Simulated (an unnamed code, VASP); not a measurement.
**One calculation of Ge, two programs**

POSCAR

```
Ge
1.0
    4.0034553963      0.0000000000      0.0000000000
   -2.0017276981      3.4670940761      0.0000000000
    0.0000000000      0.0000000000     13.1526505068
Ge
8
Direct
    0.0000000000      0.0000000000      0.4068365158
    0.0000000000      0.0000000000      0.5931634842
    0.0000000000      0.0000000000      0.9068365158
    0.0000000000      0.0000000000      0.0931634842
    0.3333333333      0.6666666667      0.3441163200
    0.6666666667      0.3333333333      0.6558836800
    0.6666666667      0.3333333333      0.8441163200
    0.3333333333      0.6666666667      0.1558836800
```

INCAR.step1

```
SYSTEM = Ge
PREC = Accurate ; ENCUT = 550
ISMEAR = 0 ; SIGMA = 0.01
LREAL = .FALSE. ; LASPH = .TRUE.
NELM = 120 ; NBANDS = 66
GGA = PE ; ALGO = Normal
EDIFF = 1E-5 ; LWAVE = .TRUE.
LCHARG = .FALSE. ; GGA_COMPAT = .FALSE.
KPAR = 4
```

The input INCAR.step2:

```
SYSTEM = Ge
PREC = Accurate ; ENCUT = 550
EDIFF = 1E-6 ; ISMEAR = 0
SIGMA = 0.01 ; LREAL = .FALSE.
LASPH = .TRUE. ; NELM = 120
ALGO = Normal ; ISIF = 2
LWAVE = .FALSE. ; LCHARG = .FALSE.
METAGGA = R2SCAN ; LMIXTAU = .TRUE.
NBANDS = 66 ; ISTART = 1
GGA_COMPAT = .FALSE. ; KPAR = 4
```

The input KPOINTS:

```
regular mesh
0
G
  12 12 4
  0 0 0
```

Input for the unnamed code:

```yaml
crystal:
  lattice:
    - [4.0034553963, 0.0, 0.0]
    - [-2.0017276981, 3.4670940761, 0.0]
    - [0.0, 0.0, 13.1526505068]
  atoms:
    - { symbol: Ge, position: [0.0, 0.0, 0.4068365158] }
    - { symbol: Ge, position: [0.0, 0.0, 0.5931634842] }
    - { symbol: Ge, position: [0.0, 0.0, 0.9068365158] }
    - { symbol: Ge, position: [0.0, 0.0, 0.0931634842] }
    - { symbol: Ge, position: [0.3333333333, 0.6666666667, 0.34411632] }
    - { symbol: Ge, position: [0.6666666667, 0.3333333333, 0.65588368] }
    - { symbol: Ge, position: [0.6666666667, 0.3333333333, 0.84411632] }
    - { symbol: Ge, position: [0.3333333333, 0.6666666667, 0.15588368] }
basis:
  ecutwfc: 500
kpoints:
  mp_grid: { grid: [12, 12, 4] }
hamiltonian:
  xc: r2scan
scf:
  occupations: { method: gaussian, width: 0.01 }
output:
  forces: false
  stress: false
  eigenvalues: true
  eigenstates:
    kpoints:
      - [0.0, 0.0, 0.0]
      - [0.012743394, -0.006371697, 0.0]
      - [-0.012743394, 0.006371697, 0.0]
      - [0.0, 0.011036103, 0.0]
      - [0.0, -0.011036103, 0.0]
      - [0.0, 0.0, 0.041866187]
      - [0.0, 0.0, -0.041866187]
      - [0.009010941, 0.003298233, 0.0]
      - [-0.009010941, -0.003298233, 0.0]
      - [0.009010941, -0.00450547, 0.029603865]
      - [-0.009010941, 0.00450547, -0.029603865]
      - [0.0, 0.007803703, 0.029603865]
      - [0.0, -0.007803703, -0.029603865]
      - [0.007357402, 0.002692996, 0.024171454]
      - [-0.007357402, -0.002692996, -0.024171454]
      - [0.0, 0.0, -0.044271]
      - [0.012743394, -0.006371697, -0.044271]
      - [-0.012743394, 0.006371697, -0.044271]
      - [0.0, 0.011036103, -0.044271]
      - [0.0, -0.011036103, -0.044271]
      - [0.0, 0.0, -0.002404813]
      - [0.0, 0.0, -0.086137187]
      - [0.009010941, 0.003298233, -0.044271]
      - [-0.009010941, -0.003298233, -0.044271]
      - [0.009010941, -0.00450547, -0.014667135]
      - [-0.009010941, 0.00450547, -0.073874865]
      - [0.0, 0.007803703, -0.014667135]
      - [0.0, -0.007803703, -0.073874865]
      - [0.007357402, 0.002692996, -0.020099546]
      - [-0.007357402, -0.002692996, -0.068442454]
    e_range: [-1.771463, 1.771463]
checkpoint:
  read: start.run
  write: ck
  compress: false
  write_wavefunctions: false
  write_every: 100000
```

Alike in both runs: task single point; functional r2SCAN; k mesh 12 × 12 × 4; occupations gaussian, width 0.01 eV; no spin polarisation.

|  | VASP | unnamed code |
| --- | --- | --- |
| version | VASP 6.6.1 | unnamed code |
| potentials or method | VASP PAW PBE potentials, release 64 (Ge_d) | scalar-relativistic, plane waves, PAW |
| plane-wave cutoff (eV) | 550 | 500 |
| valence electrons in the cell | 112 | 112 |

VASP gave:

- gap on the k mesh at the Fermi level (eV): 0.25
- least direct gap on the mesh (eV): 0.25

Question: Estimate the unnamed code's values.

Answer: gap on the k mesh at the Fermi level (eV): 0.27; least direct gap on the mesh (eV): 0.27.

VASP's potentials were made for PBE, not for r2SCAN.

Run times:

- unnamed code: 91 s of wall time on 2 threads of an AMD EPYC 7R43 (Zen 3), started by `dft run input.yaml --threads 2 --pin off --max-ram 5120MiB --backend cpu --events-out ev --progress --plain --runs-dir out`.

Each run was timed once on a host shared with other jobs, which can slow it. A run may also have computed things that aren't shown. The unnamed code was a development build.
